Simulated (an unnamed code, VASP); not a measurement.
## Bi2S3 in VASP and in the unnamed code

INCAR

```
PREC = Accurate ; ENCUT = 520
EDIFF = 1E-8 ; ISMEAR = -1
SIGMA = 0.02 ; LREAL = Auto
LASPH = True ; NELM = 60
ALGO = Normal ; ISIF = 2
LWAVE = False ; LCHARG = False
GGA = PE ; LEFG = True
NBANDS = 112 ; KPAR = 4
```

The input KPOINTS:

```
regular mesh
0
Gamma
  3 7 3
```

Contents of POSCAR:

```
Bi2S3
1.0
   11.3540000000      0.0000000000      0.0000000000
    0.0000000000      3.9911000000      0.0000000000
    0.0000000000      0.0000000000     11.1880000000
Bi S
8 12
Direct
    0.4833000000      0.2500000000      0.3256000000
    0.0167000000      0.7500000000      0.8256000000
    0.9833000000      0.2500000000      0.1744000000
    0.5167000000      0.7500000000      0.6744000000
    0.3408000000      0.7500000000      0.0341000000
    0.1592000000      0.2500000000      0.5341000000
    0.8408000000      0.7500000000      0.4659000000
    0.6592000000      0.2500000000      0.9659000000
    0.2829000000      0.2500000000      0.1920000000
    0.2171000000      0.7500000000      0.6920000000
    0.7829000000      0.2500000000      0.3080000000
    0.7171000000      0.7500000000      0.8080000000
    0.5492000000      0.7500000000      0.1287000000
    0.9508000000      0.2500000000      0.6287000000
    0.0492000000      0.7500000000      0.3713000000
    0.4508000000      0.2500000000      0.8713000000
    0.3752000000      0.7500000000      0.4425000000
    0.1248000000      0.2500000000      0.9425000000
    0.8752000000      0.7500000000      0.0575000000
    0.6248000000      0.2500000000      0.5575000000
```

Input for the unnamed code:

```yaml
crystal:
  lattice:
    - [11.354, 0.0, 0.0]
    - [0.0, 3.9911, 0.0]
    - [0.0, 0.0, 11.188]
  atoms:
    - { symbol: Bi, position: [0.4833, 0.25, 0.3256] }
    - { symbol: Bi, position: [0.0167, 0.75, 0.8256] }
    - { symbol: Bi, position: [0.9833, 0.25, 0.1744] }
    - { symbol: Bi, position: [0.5167, 0.75, 0.6744] }
    - { symbol: Bi, position: [0.3408, 0.75, 0.0341] }
    - { symbol: Bi, position: [0.1592, 0.25, 0.5341] }
    - { symbol: Bi, position: [0.8408, 0.75, 0.4659] }
    - { symbol: Bi, position: [0.6592, 0.25, 0.9659] }
    - { symbol: S, position: [0.2829, 0.25, 0.192] }
    - { symbol: S, position: [0.2171, 0.75, 0.692] }
    - { symbol: S, position: [0.7829, 0.25, 0.308] }
    - { symbol: S, position: [0.7171, 0.75, 0.808] }
    - { symbol: S, position: [0.5492, 0.75, 0.1287] }
    - { symbol: S, position: [0.9508, 0.25, 0.6287] }
    - { symbol: S, position: [0.0492, 0.75, 0.3713] }
    - { symbol: S, position: [0.4508, 0.25, 0.8713] }
    - { symbol: S, position: [0.3752, 0.75, 0.4425] }
    - { symbol: S, position: [0.1248, 0.25, 0.9425] }
    - { symbol: S, position: [0.8752, 0.75, 0.0575] }
    - { symbol: S, position: [0.6248, 0.25, 0.5575] }
kpoints:
  mp_grid: { grid: [3, 7, 3] }
scf:
  occupations: { method: fermi_dirac, width: 0.02 }
hamiltonian:
  xc: pbe
  pseudopotentials: { kind: paw }
output:
  forces: true
  stress: true
  populations: true
  efg:
    quadrupole_moments_barn: { Bi: -0.516, S: -0.0694 }
    contact_densities: true
  write_density: true
  write_potential: true
  elf: true
  volumetric_format: npy
```

Alike in both runs: task electric field gradients; functional PBE; k mesh 3 × 7 × 3; occupations fermi-dirac, width 0.02 eV; no spin polarisation.

|  | VASP | unnamed code |
| --- | --- | --- |
| version | VASP 6.6.1 | unnamed code |
| potentials or method | VASP PAW PBE potentials, release 64 (Bi_d, S) | plane-wave PAW, scalar-relativistic |
| plane-wave cutoff (eV) | 520 | 420 |
| valence electrons in the cell | 192 | 192 |

|  | VASP | unnamed code | unnamed code less VASP |
| --- | --- | --- | --- |
| gap on the k mesh at the Fermi level (eV) | 1.39 | 1.38 | -0.005 |
| pressure (GPa) | 1.5 | 1.5 | +0.09 |
| traceless stress, the component that is largest in VASP (GPa) | 0.30 | 0.30 | -0.001 |
| rms of the force components (eV/Å) | 0.083 | 0.087 | +0.0035 |
| size of Vzz on the site where it differs most (V/Å²) | 237.0 | 240.5 | +3.51 |

Atom by atom the forces differ by 0.005 eV/Å (rms over components).

Neither program's run includes spin-orbit coupling.

How long it took:

|  | VASP | unnamed code |
| --- | --- | --- |
| wall time | not given | 56 s |
| run on | 4 cores (one MPI rank each) | 2 threads |
| processor | AMD EPYC 9R45 (Zen 5) | Arm Neoverse V1 |
| launch command | `mpirun -np 4 vasp_std > vasp.out` | `dft run input.yaml --threads 2 --pin off --max-ram 5120MiB --backend cpu --events-out ev --progress --plain --runs-dir out` |

Each time is that of a single run on a host shared with other jobs, which can slow it. A time includes anything else that the run computed. The unnamed code was a development build. These times show the scale of the cost.
